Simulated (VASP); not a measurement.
Write the native input for VASP 6.6.1 that does the following.

* Task: single point
* Functional: LDA
* Potentials or basis: VASP PAW LDA potentials, release 64 (Cr_sv)
* Cutoff: 700 eV
* k mesh: 12 × 12 × 7
* Occupations: fermi-dirac, width 0.03 eV
* Spin: no spin polarisation
* Dipole correction: no
* Further INCAR settings: ALGO = Normal; EDIFF = 1e-06; NBANDS = 21

The structure of Cr lies in POSCAR:

```
Cr
1.0
    2.7140000000      0.0000000000      0.0000000000
   -1.3570000000      2.3503929459      0.0000000000
    0.0000000000      0.0000000000      4.4100000000
Cr
2
Direct
    0.3333333333      0.6666666667      0.2500000000
    0.6666666667      0.3333333333      0.7500000000
```

This isn't the form of Cr at room conditions, which is bcc.

These files were run (other wordings do the same):

INCAR

```
PREC = Accurate ; ENCUT = 700
EDIFF = 1E-6 ; ISMEAR = -1
SIGMA = 0.03 ; LREAL = F
LASPH = T ; NELM = 120
ALGO = Normal ; ISIF = 2
LWAVE = F ; LCHARG = F
GGA = CA ; NBANDS = 21
GGA_COMPAT = F
```

KPOINTS

```
Automatic mesh
0
Gamma
  12 12 7
```

Potentials or basis: VASP PAW LDA potentials, release 64 (Cr_sv).

Command:

```bash
$ cat potpaw_LDA.64/Cr_sv/POTCAR > POTCAR
$ mpirun -np 1 vasp_std > vasp.out
```

Results of the run:

```json
{"Pressure": "-39.4 GPa", "Band gap on the k mesh": "zero (bands 14 and 15 overlap by 0.90 eV)"}
```

Caveat: the stress differs along the axes, from -42 to -34 GPa; the run has no spin polarisation.

Run time: 29 s on 1 thread of Intel(R) Xeon(R) Platinum 8488C (Sapphire Rapids), with other jobs on the host, peak memory 0.17 GiB.
